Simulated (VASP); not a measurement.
Ga4P3N:

```
N P Ga
1.0
     3.50551    0.00000    0.00000
    -1.75275    3.03586    0.00000
     0.00000    0.00000   11.44898
N P Ga
1 3 4
Direct
  0.66667 0.33333 0.00000
  0.66667 0.33333 0.50000
  0.33333 0.66667 0.75000
  0.33333 0.66667 0.25000
  0.66667 0.33333 0.81250
  0.66667 0.33333 0.31250
  0.33333 0.66667 0.56250
  0.33333 0.66667 0.06250
```

| Item | Value |
| --- | --- |
| Program | VASP 6.6.1 |
| Task | relaxation of cell and atoms |
| Functional | PBE |
| Potentials or basis | VASP PAW PBE potentials, release 64 (N, P, Ga_d) |
| Cutoff | 600 eV |
| k mesh | 12 × 12 × 2 |
| Occupations | fermi-dirac, width 0.02 eV |
| Spin | no spin polarisation |

At the start: pressure 29.4 GPa; volume 15.23 Å³/atom.

**Question.** How do energy, volume and symmetry change on relaxing?

**Answer.** Over 28 steps the energy falls by 383.7 meV/atom and the volume is 18.55 Å³/atom (+21.8 %); space group P3m1 (No. 156, to 0.1 Å) before and after.

Step by step:
```csv
step,energy change (eV),largest force (eV/Å),pressure (GPa),volume (Å³)
1,0.0000,4.0731,29.40,121.84
2,-1.7548,0.8505,-10.23,178.07
3,-2.7108,1.3443,-1.57,152.46
4,-2.7114,1.3808,-1.18,151.80
5,-2.8830,0.7984,-0.63,150.16
6,-2.9765,0.7260,0.84,147.77
7,-3.0489,0.4653,0.00,148.63
8,-3.0494,0.4632,-0.06,148.70
9,-3.0674,0.1497,-0.17,148.56
10,-3.0674,0.1515,-0.16,148.56
11,-3.0689,0.0357,0.19,148.08
12,-3.0689,0.0367,0.10,148.15
13,-3.0689,0.0364,0.17,148.14
14,-3.0691,0.0248,-0.07,148.50
15,-3.0691,0.0207,0.08,148.39
16,-3.0691,0.0224,-0.06,148.44
17,-3.0691,0.0220,0.01,148.42
18,-3.0692,0.0107,-0.07,148.44
19,-3.0692,0.0122,-0.06,148.45
20,-3.0692,0.0116,0.06,148.37
21,-3.0692,0.0131,-0.01,148.38
22,-3.0692,0.0103,-0.01,148.37
23,-3.0692,0.0112,0.01,148.37
24,-3.0692,0.0104,0.02,148.37
25,-3.0692,0.0071,0.00,148.37
26,-3.0692,0.0055,-0.01,148.38
27,-3.0692,0.0059,-0.02,148.38
28,-3.0692,0.0050,0.01,148.38
```

Final structure:
```
N P Ga
1.0
     3.73675    0.00000    0.00000
    -1.86837    3.23612    0.00000
     0.00000    0.00000   12.27027
N P Ga
1 3 4
Direct
  0.66667 0.33333 0.99785
  0.66667 0.33333 0.49949
  0.33333 0.66667 0.76370
  0.33333 0.66667 0.23553
  0.66667 0.33333 0.83680
  0.66667 0.33333 0.30556
  0.33333 0.66667 0.57044
  0.33333 0.66667 0.04062
```

Caveat: the volume moved by over 15 % at a fixed basis, so the end points are rough.

Time and hardware: the PBE cell relaxation behind this (8 atoms in its input) needed 13 min on 4 MPI ranks of Intel Xeon Platinum 8488C (Sapphire Rapids). Command: `mpirun -np 4 vasp_std > vasp.out`. The host was shared with other jobs.
